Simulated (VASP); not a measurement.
# ZnS (zincblende type) (F-43m) in VASP: single point with PBE

Aim: the single point of ZnS (zincblende type) with PBE.

Everything below comes from runs of VASP 6.6.1. Logs are shortened: lines on timing, memory, paths and dates and some standing lists are left out, and cuts for length are marked.

## 1. The cell of the first run

Symmetry: F-43m, No. 216, cubic system. Conventional cell: a = 4.460 Å, b = 4.460 Å, c = 4.460 Å, α = 90.00°, β = 90.00°, γ = 90.00°. Within 2.6 Å of Zn (site symmetry -43m) lie 4 S at 1.93 Å. Within 2.6 Å of S (site symmetry -43m) lie 4 Zn at 1.93 Å.

## 2. Single point, PBE (11.09 Å³/atom)

Input file POSCAR:

```
ZnS
1.0
    0.0000000000      2.2300134159      2.2300134159
    2.2300134159      0.0000000000      2.2300134159
    2.2300134159      2.2300134159      0.0000000000
Zn S
1 1
Direct
    0.0000000000      0.0000000000      0.0000000000
    0.2500000000      0.2500000000      0.2500000000
```

Input file INCAR.step1:

```
PREC     = Accurate       # precision mode
ENCUT    = 400            # plane-wave cutoff, eV
EDIFF    = 1E-6           # SCF threshold, eV
ISMEAR   = -1             # smearing method
SIGMA    = 0.08           # smearing width, eV
LREAL    = F              # projectors in reciprocal space
LASPH    = T              # aspherical terms in the spheres
NELM     = 120            # most SCF steps
ALGO     = Normal         # electronic algorithm
ISIF     = 2              # what is computed and relaxed
LWAVE    = F              # write WAVECAR
LCHARG   = T              # write CHGCAR
GGA      = PE             # functional
NBANDS   = 16             # bands
GGA_COMPAT= F            
NEDOS    = 2001           # points of the DOS
LORBIT   = 11             # projections on sites
```

Input file KPOINTS.step1:

```
regular mesh
0
Gamma
  14 14 14
```

Input file INCAR.step2:

```
PREC     = Accurate       # precision mode
ENCUT    = 400            # plane-wave cutoff, eV
EDIFF    = 1E-6           # SCF threshold, eV
ISMEAR   = -5             # smearing method
SIGMA    = 0.08           # smearing width, eV
LREAL    = F              # projectors in reciprocal space
LASPH    = T              # aspherical terms in the spheres
NELM     = 120            # most SCF steps
ALGO     = Normal         # electronic algorithm
ISIF     = 2              # what is computed and relaxed
LWAVE    = F              # write WAVECAR
LCHARG   = F              # write CHGCAR
GGA      = PE             # functional
LORBIT   = 11             # projections on sites
NEDOS    = 2001           # points of the DOS
ICHARG   = 11             # starting density
GGA_COMPAT= F
```

Input file KPOINTS.step2:

```
regular mesh
0
Gamma
  21 21 21
```

Potentials or basis: VASP PAW PBE potentials, release 64 (Zn, S).

On the command line:

```bash
$ cat potpaw_PBE.64/Zn/POTCAR potpaw_PBE.64/S/POTCAR > POTCAR
$ cp INCAR.step1 INCAR
$ cp KPOINTS.step1 KPOINTS
$ mpirun -np 1 vasp_std > vasp.out
$ cp INCAR.step2 INCAR
$ cp KPOINTS.step2 KPOINTS
$ mpirun -np 1 vasp_std > vasp.out
```

OUTCAR:

```text
PREC = Accurate
   ENCUT = 400
   EDIFF = 1E-6
   ISMEAR = -5
   LREAL = F
   LASPH = T
   NELM = 120
   ISIF = 2
   GGA = PE
   LORBIT = 11
   ICHARG = 11

 ion  position               nearest neighbor table
   1  0.000  0.000  0.000-   2 1.93   2 1.93   2 1.93   2 1.93
   2  0.250  0.250  0.250-   1 1.93   1 1.93   1 1.93   1 1.93

  LATTYP: Found a face centered cubic cell.
 ALAT       =     4.4600268318

  Lattice vectors:

 A1 = (   0.0000000000,   2.2300134159,   2.2300134159)
 A2 = (   2.2300134159,   0.0000000000,   2.2300134159)
 A3 = (   2.2300134159,   2.2300134159,   0.0000000000)

Analysis of symmetry for initial positions (statically):
=====================================================================
 Subroutine PRICEL returns:
 Original cell was already a primitive cell.

 Routine SETGRP: Setting up the symmetry group for a
 face centered cubic supercell.

 Subroutine GETGRP returns: Found 24 space group operations
 (whereof 24 operations were pure point group operations)
 out of a pool of 48 trial point group operations.

The static configuration has the point symmetry T_d .

Analysis of symmetry for dynamics (positions and initial velocities):
=====================================================================
 Subroutine PRICEL returns:
 Original cell was already a primitive cell.

 Routine SETGRP: Setting up the symmetry group for a
 face centered cubic supercell.

 Subroutine GETGRP returns: Found 24 space group operations
 (whereof 24 operations were pure point group operations)
 out of a pool of 48 trial point group operations.

The dynamic configuration has the point symmetry T_d .

 Subroutine INISYM returns: Found 24 space group operations
 (whereof 24 operations are pure point group operations),
 and found     1 'primitive' translations

----------------------------------------------------------------------------------------

                                     Primitive cell

  volume of cell :      22.1795

  direct lattice vectors                    reciprocal lattice vectors
     0.000000000  2.230013416  2.230013416    -0.224213898  0.224213898  0.224213898
     2.230013416  0.000000000  2.230013416     0.224213898 -0.224213898  0.224213898
     2.230013416  2.230013416  0.000000000     0.224213898  0.224213898 -0.224213898

  length of vectors
     3.153715217  3.153715217  3.153715217     0.388349863  0.388349863  0.388349863

  position of ions in fractional coordinates (direct lattice)
     0.000000000  0.000000000  0.000000000
     0.250000000  0.250000000  0.250000000

  ion indices of the primitive-cell ions
   primitive index   ion index
                 1           1
                 2           2

----------------------------------------------------------------------------------------

 KPOINTS: regular mesh

Automatic generation of k-mesh.
 Grid dimensions read from file:
 generate k-points for:   21   21   21

 Generating k-lattice:

  Cartesian coordinates                     Fractional coordinates (reciprocal lattice)
    -0.010676852  0.010676852  0.010676852     0.047619048  0.000000000  0.000000000
     0.010676852 -0.010676852  0.010676852     0.000000000  0.047619048  0.000000000
     0.010676852  0.010676852 -0.010676852     0.000000000  0.000000000  0.047619048

  Length of vectors
     0.018492851  0.018492851  0.018492851

  Shift w.r.t. Gamma in fractional coordinates (k-lattice)
     0.000000000  0.000000000  0.000000000

 TETIRR: Found   1276 inequivalent tetrahedra from    55566

 Subroutine IBZKPT returns following result:
 ===========================================

 Found    286 irreducible k-points:

 Following reciprocal coordinates:
            Coordinates               Weight
  0.000000  0.000000  0.000000      1.000000
  0.047619  0.000000  0.000000      8.000000
  0.095238  0.000000  0.000000      8.000000
  0.142857  0.000000  0.000000      8.000000
  0.190476  0.000000  0.000000      8.000000
  0.238095  0.000000  0.000000      8.000000
[... 16 lines left out ...]
 -0.428571  0.047619  0.000000     24.000000
 -0.380952  0.047619  0.000000     24.000000
 [... further k-points ...]
   k-points           NKPTS =    286   k-points in BZ     NKDIM =    286   number of bands    NBANDS=     13
   number of dos      NEDOS =   2001   number of ions     NIONS =      2
   total plane-waves  NPLWV =  13824
   dimension x,y,z NGX =    24 NGY =   24 NGZ =   24
   dimension x,y,z NGXF=    48 NGYF=   48 NGZF=   48
   ions per type =               1   1
   NGX,Y,Z   is equivalent  to a cutoff of  12.65, 12.65, 12.65 a.u.
   NGXF,Y,Z  is equivalent  to a cutoff of  25.30, 25.30, 25.30 a.u.
 SYSTEM =  unknown system
   PREC   = accura    normal or accurate (medium, high low for compatibility)
   ISTART =      0    job   : 0-new  1-cont  2-samecut
   ICHARG =     11    charge: 1-file 2-atom 10-const
   ISPIN  =      1    spin polarized calculation?
   LNONCOLLINEAR =      F non collinear calculations
   LSORBIT =      F    spin-orbit coupling
   LASPH  =      T    aspherical Exc in radial PAW
   ENCUT  =  400.0 eV  29.40 Ry    5.42 a.u.   5.14  5.14  5.14*2*pi/ulx,y,z
   NELM   =    120;   NELMIN=  2; NELMDL=  0     # of ELM steps
   EDIFF  = 0.1E-05   stopping-criterion for ELM
   LREAL  =      F    real-space projection
   EDIFFG = 0.1E-04   stopping-criterion for IOM
   NSW    =      0    number of steps for IOM
   IBRION =     -1    ionic relax: 0-MD 1-quasi-New 2-CG
   NFREE  =      0    steps in history (QN), initial steepest desc. (CG)
   ISIF   =      2    stress and relaxation
   ISYM   =      2    0-nonsym 1-usesym 2-fastsym
   POTIM  = 0.5000    time-step for ionic-motion
   TEBEG  =    0.0;   TEEND  =   0.0 temperature during run
   PSTRESS=    0.0 pullay stress
   NELECT =      18.0000    total number of electrons
   NUPDOWN=      -1.0000    fix difference up-down
   EMIN   =  10.00;   EMAX   =-10.00  energy-range for DOS
   EFERMI =   0.00;   METHOD = LEGACY
   ISMEAR =    -5;   SIGMA  =   0.08  broadening in eV -4-tet -1-fermi 0-gaus
   EFERMI_NEDOS =   21; number of points for ismear=-14 and -15
   IALGO  =     38    algorithm
   IMIX   =      4    mixing-type and parameters
     AMIX     =   0.40;   BMIX     =  1.00
     AMIX_MAG =   1.60;   BMIX_MAG =  1.00
  volume/ion in A,a.u.               =      11.09        74.84
  Fermi-wavevector in a.u.,A,eV,Ry     =   1.527032  2.885672 31.726437  2.331827
  Thomas-Fermi vector in A             =   2.634984
   LORBIT       =     11    0 simple, 1 ext, 2 COOP (PROOUT), +10 PAW based schemes
   GGA     = PE    functional components
   LHFCALC =     F    Hartree Fock is set to
   AEXX    =    0.0000 exact exchange contribution
   IVDW    =     0    specifies the selected vdW correction
   LEPSILON=     F    determine dielectric tensor
   LRPA    =     F    only Hartree local field effects (RPA)
 non-spin polarized calculation
 Fermi weights with tetrahedron method with Bloechl corrections
  energy-cutoff  :      400.00
  volume of cell :       22.18
 maximum number of plane-waves:       419
 NGX is ok and might be reduce to    24

 number of electron      17.9999985 magnetization

 Free energy of the ion-electron system (eV)
  ---------------------------------------------------
  ext. energy  EPLUGINS =         0.00000000
  ---------------------------------------------------
  free energy    TOTEN  =        -1.66888350 eV

  energy without entropy =       -1.66888350  energy(sigma->0) =       -1.66888350

 E-fermi :   9.7326     XC(G=0): -12.6222

 val. band max:        9.7147701656   @ k =   0.0000   0.0000   0.0000
 cond. band min:      11.2709920495   @ k =   0.4762   0.4762   0.0000
 fundamental gap:      1.5562218839
 Fermi energy:         9.7325721553

 k-point     1 :       0.0000    0.0000    0.0000
  band No.  band energies     occupation
      1      -9.4002      2.00000
      2      -1.0560      2.00000
      3      -1.0560      2.00000
      4      -1.0560      2.00000
      5       0.2962      2.00000
      6       0.2962      2.00000
      7       9.7148      2.00000
      8       9.7148      2.00000
      9       9.7148      2.00000
     10      14.6093      0.00000
     11      14.8183      0.00000
     12      14.8183      0.00000
     13      14.8183      0.00000

 k-point     2 :       0.0476    0.0000    0.0000
  band No.  band energies     occupation
      1      -9.3611      2.00000
      2      -1.0653      2.00000
      3      -1.0471      2.00000
      4      -1.0471      2.00000
      5       0.2943      2.00000
      6       0.2943      2.00000
      7       9.3761      2.00000
      8       9.6464      2.00000
      9       9.6464      2.00000
     10      14.6481      0.00000
     11      14.9128      0.00000
     12      14.9128      0.00000
     13      15.0347      0.00000

 k-point     3 :       0.0952    0.0000    0.0000
  band No.  band energies     occupation
      1      -9.2451      2.00000
      2      -1.0917      2.00000
      3      -1.0219      2.00000
      4      -1.0219      2.00000
      5       0.2894      2.00000
      6       0.2894      2.00000
      7       8.5374      2.00000
      8       9.4592      2.00000
      9       9.4592      2.00000
     10      14.5864      0.00000
     11      15.1653      0.00000
     12      15.1653      0.00000
     13      15.6971      0.00000
[... 305 lines left out ...]
 k-point    23 :      -0.4286    0.0476    0.0000
  band No.  band energies     occupation
      1      -7.0875      2.00000
      2      -1.1216      2.00000
      3      -0.7897      2.00000
      4      -0.7721      2.00000
      5       0.3870      2.00000
      6       0.4293      2.00000
      7       1.2814      2.00000
      8       7.3571      2.00000
      9       7.6664      2.00000
     10      13.8758      0.00000
     11      15.4380      0.00000
     12      15.5647      0.00000
     13      19.8562      0.00000

 k-point    24 :      -0.3810    0.0476    0.0000
  band No.  band energies     occupation
      1      -7.3201      2.00000
      2      -1.1938      2.00000
      3      -0.7971      2.00000
      4      -0.7823      2.00000
      5       0.3505      2.00000
      6       0.4113      2.00000
      7       1.8806      2.00000
      8       7.4141      2.00000
      9       7.8554      2.00000
     10      13.9470      0.00000
     11      15.5894      0.00000
     12      15.6183      0.00000
     13      19.7010      0.00000

 [... further k-points ...]

------------------------ aborting loop because EDIFF is reached ----------------------------------------

  FORCE on cell =-STRESS in cart. coord.  units (eV):
  Direction    XX          YY          ZZ          XY          YZ          ZX
  --------------------------------------------------------------------------------------
  -------------------------------------------------------------------------------------
  Total       21.5941705     21.5941705     21.5941705      0.0000000      0.0000000      0.0000000
  in kB     1559.8925547   1559.8925547   1559.8925547      0.0000000      0.0000000      0.0000000
  external PRESSURE =    1559.8925547 kB  Pullay stress =       0.0000000 kB

 VOLUME and BASIS-vectors are now :
 -----------------------------------------------------------------------------
  energy-cutoff  :      400.00
  volume of cell :       22.18
      direct lattice vectors                 reciprocal lattice vectors
     0.000000000  2.230013416  2.230013416    -0.224213898  0.224213898  0.224213898
     2.230013416  0.000000000  2.230013416     0.224213898 -0.224213898  0.224213898
     2.230013416  2.230013416  0.000000000     0.224213898  0.224213898 -0.224213898

 POSITION                                       TOTAL-FORCE (eV/Angst)
 -----------------------------------------------------------------------------------
      0.00000      0.00000      0.00000         0.000000      0.000000      0.000000
      1.11501      1.11501      1.11501        -0.000000     -0.000000     -0.000000
 -----------------------------------------------------------------------------------
    total drift:                                0.000002      0.000002      0.000003

  FREE ENERGIE OF THE ION-ELECTRON SYSTEM (eV)
  ---------------------------------------------------
  free  energy   TOTEN  =        -1.6688835020 eV

  energy  without entropy=       -1.6688835020  energy(sigma->0) =       -1.66888350

 total charge

# of ion       s       p       d       tot
------------------------------------------
    1        0.800   1.279   9.999  12.078
    2        1.333   2.837   0.000   4.169
--------------------------------------------------
tot          2.133   4.116   9.999  16.247
```

Run time: 49 s. Hardware: 1 thread of Intel Xeon 8481C, shared host; peak memory 0.18 GiB.

Results:

```
Valence electrons inside the program's atomic spheres : Zn 12.08; S 4.17
```

Levels at points of the mesh, in eV from the valence-band top:
```
           k point  band 6  band 7  band 8  band 9  band 10  band 11  band 12  band 13
(0.00, 0.00, 0.00)   -9.42    0.00    0.00    0.00     4.89     5.10     5.10     5.10
```
